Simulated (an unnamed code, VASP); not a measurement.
**Al9N: VASP beside the unnamed code**

```
Al N
1.0
     5.70709    0.00000    0.00000
    -1.42677    9.70148    0.00000
     0.00000    0.00000   22.79037
Al N
18 2
Cartesian
  1.4268 0.6295 4.0000
  4.2803 0.6295 4.0000
  1.4268 3.3172 4.9957
  4.2803 3.3172 4.9957
  0.0000 5.7950 5.1949
  2.8535 5.7950 5.1949
  1.4268 8.2728 5.3940
  4.2803 8.2728 5.3940
  0.0003 1.2390 6.4001
  2.8538 1.2390 6.4001
  -0.0072 3.9216 7.5233
  2.8463 3.9216 7.5233
  1.4238 6.3997 7.6799
  4.2774 6.3997 7.6799
  -0.0083 8.8388 7.8610
  2.8452 8.8388 7.8610
  1.4319 1.7599 8.7904
  4.2854 1.7599 8.7904
  0.7839 8.8388 9.9104
  2.0529 8.8388 9.9104
```

Alike in both runs: task single point; functional PBE; k mesh 5 × 3 × 1; occupations gaussian, width 0.1 eV; no spin polarisation.

|  | VASP | unnamed code |
| --- | --- | --- |
| version | VASP 6.6.1 | unnamed code |
| potentials or method | VASP PAW PBE potentials, release 64 (Al, N) | scalar-relativistic, plane waves, PAW |
| plane-wave cutoff (eV) | 520 | 420 |
| valence electrons in the cell | 64 | 64 |

The unnamed code gave:

```
gap on the k mesh at the Fermi level (eV) : none
rms of the force components (eV/Å)        : 1.028
```

Problem. Estimate VASP's values.

Solution. gap on the k mesh at the Fermi level (eV): none; rms of the force components (eV/Å): 0.996.

Atom by atom the forces differ by 0.033 eV/Å (rms over components). A gap of «none» marks a metal or a gap that the smearing closes.

Cost of the runs:

|  | VASP | unnamed code |
| --- | --- | --- |
| wall time | not given | 24 s |
| run on | 1 core | 1 thread |
| processor | Intel Xeon 8259CL | AMD EPYC 9R45 (Zen 5) |
| launch command | `mpirun -np 1 vasp_std > vasp.out` | `dft run input.yaml --threads 1 --pin off --max-ram 3072MiB --backend cpu --events-out ev --progress --plain --runs-dir out` |

Each time is that of a single run on a shared host, so it is rough. A run may also have computed things that aren't shown. The unnamed code was a development build.
